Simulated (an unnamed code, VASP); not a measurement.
Two plane-wave programs on CdF2

```xyz
3
Lattice="-0.2010 2.7403 2.6307 2.7403 -0.2010 2.6307 2.5393 2.5393 0.0000" Properties=species:S:1:pos:R:3 pbc="T T T"
Cd    0.0000    0.0000    0.0000
F     1.2696    1.2696    1.3153
F     3.8089    3.8089    3.9460
```

Change from the starting cell: engineering shear strain xy -0.1467, normal strain along z -0.0400.

Alike in both runs: task single point; functional PBE; k mesh 8 × 8 × 8; occupations gaussian, width 0.05 eV; no spin polarisation.

|  | VASP | unnamed code |
| --- | --- | --- |
| version | VASP 6.6.1 | unnamed code |
| potentials or method | VASP PAW PBE potentials, release 64 (Cd_sv_GW, F) | scalar-relativistic, plane waves, PAW |
| plane-wave cutoff (eV) | 700 | 520 |
| valence electrons in the cell | 34 | 34 |

|  | VASP | unnamed code | unnamed code less VASP |
| --- | --- | --- | --- |
| gap on the k mesh at the Fermi level (eV) | 2.98 | 2.99 | +0.011 |
| least direct gap on the mesh (eV) | 3.25 | 3.26 | +0.010 |
| pressure (GPa) | 6.7 | 7.1 | +0.39 |
| traceless stress, the component that is largest in VASP (GPa) | 4.75 | 4.60 | -0.147 |
| rms of the force components (eV/Å) | 0.194 | 0.190 | -0.0035 |

Atom by atom the forces differ by 0.003 eV/Å (rms over components).

Time and hardware:

|  | VASP | unnamed code |
| --- | --- | --- |
| wall time | not given | 8.8 s |
| run on | 1 core | 1 thread |
| processor | Intel Xeon Platinum 8488C (Sapphire Rapids) | Arm Neoverse N1 |
| launch command | `mpirun -np 1 vasp_std > vasp.out` | `dft run input.yaml --threads 1 --pin off --max-ram 2048MiB --backend cpu --events-out ev --progress --plain --runs-dir out` |

Each time is that of a single run on a shared host, so it is rough. A run may also have computed things that aren't shown. The unnamed code was a development build. These times show the scale of the cost.
